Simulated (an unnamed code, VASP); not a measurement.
Two plane-wave programs on InGaAs2

```
CELL_PARAMETERS angstrom
4.20959 0.00000 0.00000
0.00000 4.15598 0.00000
0.00000 0.00000 5.91352
ATOMIC_POSITIONS crystal
Ga 0.00000 0.00000 0.99929
As 0.00000 0.50000 0.23109
As 0.50000 0.00000 0.77070
In 0.50000 0.50000 0.49893
```

Change from the starting cell: uniaxial_x strain +1.3%.

Alike in both runs: task single point; functional r2SCAN; k mesh 6 × 6 × 4; occupations fermi-dirac, width 0.02 eV; no spin polarisation.

|  | VASP | unnamed code |
| --- | --- | --- |
| version | VASP 6.6.1 | unnamed code |
| potentials or method | VASP PAW PBE potentials, release 64 (Ga_d, As, In_d) | plane waves, PAW |
| plane-wave cutoff (eV) | 520 | 500 |
| valence electrons in the cell | 36 | 56 |

The unnamed code gave:

```
pressure (GPa)                     : -0.8
rms of the force components (eV/Å) : 0.000
```

**Question.** Estimate VASP's values.

**Answer.** Pressure (GPa): -0.8; rms of the force components (eV/Å): 0.003.

VASP's potentials were made for PBE, not for r2SCAN. The functional is the same, so the differences come from potentials, cutoffs and numerics. VASP's potentials hold 36 valence electrons a cell and the unnamed code's 56, so a difference there can come from the potentials and not from the codes.
